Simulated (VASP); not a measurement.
Input of a VASP 6.6.1 run:

File INCAR:

```
  PREC = Accurate
  ENCUT = 400
  EDIFF = 1E-8
  ISMEAR = -1
  SIGMA = 0.05
  LREAL = False
  LASPH = True
  NELM = 200
  ALGO = Normal
  ISIF = 2
  LWAVE = False
  LCHARG = False
  ISPIN = 2
  MAGMOM = 7 0
  LORBIT = 11
  LMAXMIX = 6
  GGA = PE
  LEFG = True
  NBANDS = 22
  GGA_COMPAT = False
```

KPOINTS

```
Automatic mesh
0
Gamma
  11 11 11
```

Contents of POSCAR:

```
CmAs
1.0
    0.0000000000      2.9957788601      2.8619850000
    2.9957788601      0.0000000000      2.8619850000
    2.9957788601      2.9957788601      0.0000000000
Cm As
1 1
Direct
    0.5000000000      0.5000000000      0.5000000000
    0.0000000000      0.0000000000      0.0000000000
```

Potentials or basis: VASP PAW PBE potentials, release 64 (Cm, As).

The run is started by

```sh
$ cat potpaw_PBE.64/Cm/POTCAR potpaw_PBE.64/As/POTCAR > POTCAR
$ mpirun -np 1 vasp_std > vasp.out
```

Predict the band gap on the k mesh.

zero (filled and empty bands overlap).

Estimate the net moment.

6.97 μB per cell.

Predict the site moments.

Cm +6.74; As -0.09 μB.

Estimate the pressure.

0.9 GPa.

Electric field gradients, principal values (V/Å²):
| atom | least | middle | greatest (by size) |
| --- | --- | --- | --- |
| 1 Cm | 81.655 | 81.656 | -163.311 |
| 2 As | 18.541 | 18.541 | -37.082 |

Caveat: the magnetic or orbital state may not be the lowest; the stress differs along the axes, from -2 to 6 GPa; without QUAD_EFG the Cq values of the log hold for a quadrupole moment of 1 mb, not for the nuclei; spin-orbit coupling is left out, which moves the levels of the heavy elements.

Time and hardware: the VASP run behind this (2 atoms in its input) took 9.1 min on one MPI rank of Intel Xeon 8259CL. The host was shared, so the time is rough.
